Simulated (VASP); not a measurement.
## WSeS: single point with PBEsol+D3(BJ)

System: WSeS, a slab with vacuum.

```
S W Se
1.0
     3.22778    0.00000    0.00000
    -1.61389    2.79534    0.00000
     0.00000    0.00000   24.52000
S W Se
1 1 1
Direct
  0.33333 0.66667 0.55287
  0.00000 0.00000 0.61454
  0.33333 0.66667 0.68372
```

```
Program             : VASP 6.6.1
Task                : single point
Functional          : PBEsol
Dispersion          : D3(BJ)
Potentials or basis : VASP PAW PBE potentials, release 64 (S, W_sv, Se)
Cutoff              : 400 eV
k mesh              : 12 × 12 × 1
Occupations         : gaussian, width 0.04 eV
Spin                : no spin polarisation
```

```
Largest force              : 0.217 eV/Å
Band gap on the k mesh     : 1.72 eV
Dispersion energy per atom : -0.265 eV
```

Forces on the atoms (eV/Å):
```
S    0.000  0.000 -0.217
W    0.000  0.000  0.156
Se   0.000  0.000  0.061
```

Levels at points of the mesh, in eV from the valence-band top:
```tsv
k point	band 9	band 10	band 11	band 12	band 13	band 14	band 15	band 16	band 17	band 18
(0.00, 0.00, 0.00)	-2.78	-2.19	-1.29	-1.29	-0.01	3.03	3.03	3.30	3.30	4.57
(0.50, 0.00, 0.00)	-4.30	-3.27	-2.08	-1.00	-0.90	2.71	3.06	3.91	4.75	4.89
```

Wall time 4.4 min on 1 thread of Intel(R) Xeon(R) Processor (Emerald Rapids), with other jobs on the host, peak memory 0.31 GiB.

Caveat: the PAW data sets were made with another functional, which shifts forces and pressure a little; spin-orbit coupling is left out, which moves the levels of the heavy elements.
